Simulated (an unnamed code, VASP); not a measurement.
# NbP in VASP and in the unnamed code

Contents of INCAR:

```
PREC = Accurate ; ENCUT = 520
EDIFF = 1E-7 ; ISMEAR = 0
SIGMA = 0.15 ; LREAL = False
LASPH = True ; NELM = 80
ALGO = Normal ; ISIF = 2
LWAVE = False ; LCHARG = False
GGA = PS ; NBANDS = 46
```

The input KPOINTS:

```
regular mesh
0
Gamma
  14 14 4
```

File POSCAR:

```
NbP
1.0
   -3.3202500371      0.0000000000      0.0000000000
    0.0000000000     -3.3202500371      0.0000000000
    0.0000000000      0.0000000000     11.2903878865
Nb P
4 4
Direct
    0.0000000000      0.0000000000      0.7501874488
    0.5000000000      0.5000000000      0.2501874488
    0.5000000000      0.0000000000      0.5001874488
    0.0000000000      0.5000000000      0.0001874488
    1.0000000000      0.0000000000      0.3324411262
    0.5000000000      0.5000000000      0.8324411262
    1.0000000000      0.5000000000      0.5824411262
    0.5000000000      0.0000000000      0.0824411262
```

Input for the unnamed code:

```yaml
crystal:
  lattice:
    - [-3.3202500371, 0.0, 0.0]
    - [0.0, -3.3202500371, 0.0]
    - [0.0, 0.0, 11.2903878865]
  atoms:
    - { symbol: Nb, position: [0.0, 0.0, 0.7501874488] }
    - { symbol: Nb, position: [0.5, 0.5, 0.2501874488] }
    - { symbol: Nb, position: [0.5, 0.0, 0.5001874488] }
    - { symbol: Nb, position: [0.0, 0.5, 0.0001874488] }
    - { symbol: P, position: [1.0, 0.0, 0.3324411262] }
    - { symbol: P, position: [0.5, 0.5, 0.8324411262] }
    - { symbol: P, position: [1.0, 0.5, 0.5824411262] }
    - { symbol: P, position: [0.5, 0.0, 0.0824411262] }
basis:
  ecutwfc: 420
kpoints:
  mp_grid: { grid: [14, 14, 4] }
hamiltonian:
  xc: pbesol
scf:
  occupations: { method: gaussian, width: 0.15 }
output:
  forces: true
  stress: true
  eigenvalues: true
  write_density: true
  write_potential: true
  elf: true
  volumetric_format: npy
```

Alike in both runs: task single point; functional PBEsol; k mesh 14 × 14 × 4; occupations gaussian, width 0.15 eV; no spin polarisation.

|  | VASP | unnamed code |
| --- | --- | --- |
| version | VASP 6.6.1 | unnamed code |
| potentials or method | VASP PAW PBE potentials, release 64 (Nb_sv, P) | scalar-relativistic, plane waves, PAW |
| plane-wave cutoff (eV) | 520 | 420 |
| valence electrons in the cell | 72 | 72 |

|  | VASP | unnamed code | unnamed code less VASP |
| --- | --- | --- | --- |
| gap on the k mesh at the Fermi level (eV) | none | none | - |
| pressure (GPa) | -0.2 | 0.0 | +0.23 |

VASP's potentials were made for PBE, not for PBEsol. A gap of «none» marks a metal or a gap that the smearing closes.

How long it took:

|  | VASP | unnamed code |
| --- | --- | --- |
| wall time | not given | 18 s |
| run on | 1 core | 2 threads |
| processor | Intel Xeon 6975P-C (Granite Rapids) | Intel Xeon Platinum 8488C (Sapphire Rapids) |
| launch command | `mpirun -np 1 vasp_std > vasp.out` | `dft run input.yaml --threads 2 --pin off --max-ram 5120MiB --backend cpu --events-out ev --progress --plain --runs-dir out` |

Each run was timed once on a host shared with other jobs, which can slow it. A run may also have computed things that aren't shown. The unnamed code was a development build. These times show the scale of the cost.
